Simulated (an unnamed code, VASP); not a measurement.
**One calculation of Ti14GeN16, two programs**

```
Ge Ti N
1.0
    -4.24659    4.24659    4.24659
     4.24659   -4.24659    4.24659
     4.24659    4.24659   -4.24659
Ge Ti N
1 14 16
Cartesian
  1.0515 -0.5370 1.0597
  4.0708 1.9153 -1.9595
  4.2431 0.0098 0.0871
  4.2274 -2.0783 2.1816
  2.1046 4.2566 -2.2135
  2.0376 2.2135 0.0729
  2.1727 -2.0780 4.2370
  -0.0592 4.3403 -0.0500
  0.0638 2.2136 2.0473
  0.0777 0.0102 4.2529
  4.1757 2.1684 2.1299
  -2.2228 4.2566 2.1145
  -1.9689 1.9159 4.0794
  2.1608 4.3403 2.1704
  2.1210 2.1683 4.1853
  2.0836 2.1237 -2.1214
  2.2260 0.0535 -0.1151
  2.0531 -2.0475 2.0621
  6.3262 0.0289 -0.0156
  -0.0206 2.1784 -0.0112
  -0.1246 0.0532 2.2355
  4.2323 2.1237 0.0274
  4.2679 0.0288 2.1359
  -2.1306 2.1237 2.0928
  2.1183 4.2178 -0.0074
  2.1221 2.1784 2.1315
  2.1265 0.0289 4.2780
  0.0489 6.4456 0.0577
  -0.0168 4.2175 2.1276
  0.0181 2.1237 4.2416
  -0.0249 0.0288 6.3362
```

Alike in both runs: task single point; functional PBE; k mesh 2 × 2 × 2; occupations methfessel-paxton of order 1, width 0.1 eV; no spin polarisation.

|  | VASP | unnamed code |
| --- | --- | --- |
| version | VASP 6.6.1 | unnamed code |
| potentials or method | VASP PAW PBE potentials, release 64 (Ge_d, Ti_sv, N), cutoff 520 eV | plane-wave PAW DFT |
| valence electrons in the cell | 262 | 262 |

VASP gave:

* rms of the force components (eV/Å): 0.184

**Question.** Which values does the unnamed code return?

**Answer.** rms of the force components (eV/Å): 0.181.

Atom by atom the forces differ by 0.017 eV/Å (rms over components). With one functional, cell and mesh, what is left measures potentials, basis and numerics.

The k mesh is coarse, so the values compare programs but aren't converged.

Run times:

- unnamed code: 5.1 s of wall time on 8 threads of an Intel Xeon Platinum 8259CL (Skylake/Cascade Lake), started by `dft run input.yaml --threads 8 --pin off --max-ram 19783MiB --backend cpu --events-out ev --progress --plain --runs-dir out`.

Each run was timed once on a host shared with other jobs, which can slow it. A time includes anything else that the run computed. The unnamed code was a development build.
